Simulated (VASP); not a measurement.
# Pb (Fm-3m) in VASP: elastic constants with PBEsol

Aim: the elastic constants of Pb with PBEsol.

All numbers are computed with VASP 6.6.1; they aren't measurements. Logs are shortened: lines on timing, memory, paths and dates and some standing lists are left out, and cuts for length are marked.

## 1. The cell of the first run

It takes space group Fm-3m (No. 225, cubic). Conventional cell: a = 4.873 Å, b = 4.873 Å, c = 4.873 Å, α = 90.00°, β = 90.00°, γ = 90.00°. Pb (site symmetry m-3m) has 12 Pb at 3.45 Å within 4.5 Å.

## 2. Elastic constants, PBEsol

Contents of INCAR:

```
SYSTEM = Pb
ALGO = Normal ; EDIFF = 1E-8
ENCUT = 600 ; GGA = PS
IBRION = 6 ; ISIF = 3
ISMEAR = -1 ; LASPH = .True.
LCHARG = .False. ; LREAL = .False.
LWAVE = .False. ; NELM = 80
NFREE = 2 ; NSW = 1
POTIM = 0.015 ; PREC = Accurate
SIGMA = 0.1
```

Contents of KPOINTS:

```
k-points
0
Gamma
  20 20 20
  0 0 0
```

Contents of POSCAR:

```
Pb
1.0
    0.0000000000      2.4362809647      2.4362809647
    2.4362809647      0.0000000000      2.4362809647
    2.4362809647      2.4362809647      0.0000000000
Pb
1
Direct
    0.0000000000      0.0000000000      0.0000000000
```

Potentials or basis: VASP PAW PBE potentials, release 64 (Pb_d).

On the command line:

```
> cat potpaw_PBE.64/Pb_d/POTCAR > POTCAR
> mpirun -np 1 vasp_std > vasp.out
```

OUTCAR:

```text
SYSTEM = Pb
   EDIFF = 1E-8
   ENCUT = 600
   GGA = PS
   IBRION = 6
   ISIF = 3
   ISMEAR = -1
   LASPH = .True.
   LREAL = .False.
   NELM = 80
   NFREE = 2
   NSW = 1
   POTIM = 0.015
   PREC = Accurate

 ion  position               nearest neighbor table
   1  0.000  0.000  0.000-

  LATTYP: Found a face centered cubic cell.
 ALAT       =     4.8725619294

  Lattice vectors:

 A1 = (   0.0000000000,   2.4362809647,   2.4362809647)
 A2 = (   2.4362809647,   0.0000000000,   2.4362809647)
 A3 = (   2.4362809647,   2.4362809647,   0.0000000000)

Analysis of symmetry for initial positions (statically):
=====================================================================
 Subroutine PRICEL returns:
 Original cell was already a primitive cell.

 Routine SETGRP: Setting up the symmetry group for a
 face centered cubic supercell.

 Subroutine GETGRP returns: Found 48 space group operations
 (whereof 48 operations were pure point group operations)
 out of a pool of 48 trial point group operations.

The static configuration has the point symmetry O_h .

Analysis of symmetry for dynamics (positions and initial velocities):
=====================================================================
 Subroutine PRICEL returns:
 Original cell was already a primitive cell.

 Routine SETGRP: Setting up the symmetry group for a
 face centered cubic supercell.

 Subroutine GETGRP returns: Found 48 space group operations
 (whereof 48 operations were pure point group operations)
 out of a pool of 48 trial point group operations.

The dynamic configuration has the point symmetry O_h .

 Subroutine INISYM returns: Found 48 space group operations
 (whereof 48 operations are pure point group operations),
 and found     1 'primitive' translations

[... 338 lines left out ...]
      3      -9.3831      2.00000
      4      -9.2195      2.00000
      5      -9.2195      2.00000
      6      -4.4583      2.00000
      7      15.4316      0.00000
      8      15.4316      0.00000
      9      15.4316      0.00000
     10      17.4318      0.00000
     11      19.5659      0.00000
[... 309 lines left out ...]
 k-point    24 :      -0.3500    0.0500    0.0000
  band No.  band energies     occupation
      1      -9.4111      2.00000
      2      -9.3579      2.00000
      3      -9.3536      2.00000
      4      -9.1205      2.00000
      5      -9.0972      2.00000
      6      -1.7660      2.00000
      7       5.2481      2.00000
      8      12.9307      0.00000
      9      13.9796      0.00000
     10      16.9016      0.00000
     11      18.0609      0.00000

 [... further k-points ...]

------------------------ aborting loop because EDIFF is reached ----------------------------------------

  FORCE on cell =-STRESS in cart. coord.  units (eV):
  Direction    XX          YY          ZZ          XY          YZ          ZX
  --------------------------------------------------------------------------------------
  -------------------------------------------------------------------------------------
  Total        0.3541877      0.3541877      0.3541877      0.0000000     -0.0000000      0.0000000
  in kB       19.6214863     19.6214863     19.6214863      0.0000000     -0.0000000      0.0000000
  external PRESSURE =      19.6214863 kB  Pullay stress =       0.0000000 kB
[... 16 lines left out ...]
  FREE ENERGIE OF THE ION-ELECTRON SYSTEM (eV)
  ---------------------------------------------------
  free  energy   TOTEN  =        -4.0013403654 eV

  energy  without entropy=       -3.9853889572  energy(sigma->0) =       -3.99336466

 INTERNAL STRAIN TENSORS FROM STRAINED CELLS
 ============================================

 INTERNAL STRAIN TENSOR FOR ION    1 for displacements in x,y,z  (eV/Angst):
          X           Y           Z          XY          YZ          ZX
  --------------------------------------------------------------------------------
  x     0.00000     0.00000     0.00000     0.00000    -0.00000     0.00000
  y     0.00000     0.00000    -0.00000    -0.00000     0.00000     0.00000
  z     0.00000    -0.00000     0.00000     0.00000     0.00000     0.00000

 INTERNAL STRAIN TENSORS FROM DISPLACED ATOMS
 ============================================

 INTERNAL STRAIN TENSOR FOR ION    1 for displacements in x,y,z  (eV/Angst):
          X           Y           Z          XY          YZ          ZX
  --------------------------------------------------------------------------------
  x     0.00000     0.00000     0.00000     0.00000     0.00000     0.00000
  y     0.00000     0.00000     0.00000     0.00000     0.00000     0.00000
  z     0.00000     0.00000     0.00000     0.00000     0.00000     0.00000

 Eigenvectors and eigenvalues of the dynamical matrix
 ----------------------------------------------------

   1 f/i=    0.000000 THz     0.000000 2PiTHz    0.000000 cm-1     0.000000 meV
             X         Y         Z           dx          dy          dz
      0.000000  0.000000  0.000000     0.707107   -0.707107    0.000000

   2 f/i=    0.000000 THz     0.000000 2PiTHz    0.000000 cm-1     0.000000 meV
             X         Y         Z           dx          dy          dz
      0.000000  0.000000  0.000000    -0.707107   -0.707107    0.000000

   3 f/i=    0.000000 THz     0.000000 2PiTHz    0.000000 cm-1     0.000000 meV
             X         Y         Z           dx          dy          dz
      0.000000  0.000000  0.000000     0.000000    0.000000    1.000000

--------------------------------------------------------------------------------------------------------

 ELASTIC MODULI CONTR FROM IONIC RELAXATION (kBar)
 Direction    XX          YY          ZZ          XY          YZ          ZX
 --------------------------------------------------------------------------------
 XX           0.0000      0.0000      0.0000      0.0000      0.0000      0.0000
 YY           0.0000      0.0000      0.0000      0.0000      0.0000      0.0000
 ZZ           0.0000      0.0000      0.0000      0.0000      0.0000      0.0000
 XY           0.0000      0.0000      0.0000      0.0000      0.0000      0.0000
 YZ           0.0000      0.0000      0.0000      0.0000      0.0000      0.0000
 ZX           0.0000      0.0000      0.0000      0.0000      0.0000      0.0000
 --------------------------------------------------------------------------------

 TOTAL ELASTIC MODULI (kBar)
 Direction    XX          YY          ZZ          XY          YZ          ZX
 --------------------------------------------------------------------------------
 XX         628.8823    510.6303    510.6303     -0.0000      0.0000      0.0000
 YY         510.6303    628.8823    510.6303      0.0000     -0.0000     -0.0000
 ZZ         510.6303    510.6303    628.8823     -0.0000      0.0000      0.0000
 XY          -0.0000      0.0000     -0.0000    223.6632      0.0000      0.0000
 YZ           0.0000     -0.0000      0.0000      0.0000    223.6632      0.0000
 ZX           0.0000     -0.0000      0.0000      0.0000      0.0000    223.6632
 --------------------------------------------------------------------------------
```

OSZICAR:

```text
N       E                     dE             d eps       ncg     rms          rms(c)
DAV:   1     0.106291977201E+03    0.10629E+03   -0.80508E+03  5672   0.168E+03
DAV:   2     0.670466071142E+00   -0.10562E+03   -0.10350E+03  5734   0.343E+02
DAV:   3    -0.391175547437E+01   -0.45822E+01   -0.45517E+01  6679   0.822E+01
DAV:   4    -0.401580094722E+01   -0.10405E+00   -0.10400E+00  6716   0.132E+01
[... 174 lines left out ...]
DAV:   5    -0.400134166165E+01    0.76887E-05   -0.21186E-05  6715   0.883E-02    0.536E-03
DAV:   6    -0.400134044960E+01    0.12121E-05   -0.36605E-06  6715   0.385E-02    0.839E-04
DAV:   7    -0.400134037947E+01    0.70131E-07   -0.13636E-07  8134   0.676E-03    0.923E-05
DAV:   8    -0.400134036857E+01    0.10899E-07   -0.17793E-09  3337   0.599E-04    0.134E-05
DAV:   9    -0.400134036539E+01    0.31773E-08   -0.39990E-10  3059   0.311E-04
  15 F= -.40013404E+01 E0= -.39933647E+01  d E =-.159514E-01
```

It took 32 min on 1 thread of Intel Xeon 6975P-C (Granite Rapids), shared host; peak memory 1.3 GiB.

Results:

* Elastic constants C11, C12, C44: 65, 53, 22 GPa
* Voigt bulk modulus: 57 GPa

Elastic tensor in Voigt notation (GPa, in the Cartesian axes of the cell as first typed):
```
65 53 53  0  0  0
53 65 53  0  0  0
53 53 65  0  0  0
 0  0  0 22  0  0
 0  0  0  0 22  0
 0  0  0  0  0 22
```

Clamped-ion elastic tensor (GPa):
```
65 53 53  0  0  0
53 65 53  0  0  0
53 53 65  0  0  0
 0  0  0 22  0  0
 0  0  0  0 22  0
 0  0  0  0  0 22
```

Note on the elastic constants: the cell is under a pressure of 2.0 GPa, the mean of the first three numbers on the first "in kB" line of OUTCAR. That line isn't among those quoted here. VASP's IBRION = 6 tables leave the pressure out of the nine constants of the upper-left block (C11, C12, …, C33). This is a convention, and it matters only for a stressed cell: the moduli and the test of stability need the slopes of stress against strain, which include it. So 2.0 GPa was added to those nine, and the others, such as C44, are unchanged. That makes C11 65 GPa in place of 63, and the Voigt bulk modulus 57 GPa in place of 55. The table in the OUTCAR excerpt is as VASP printed it.

Caveat: the cell is under stress, which shifts elastic constants; the PAW data sets were made with another functional, which shifts forces and pressure a little; spin-orbit coupling is left out, which moves the levels of the heavy elements.
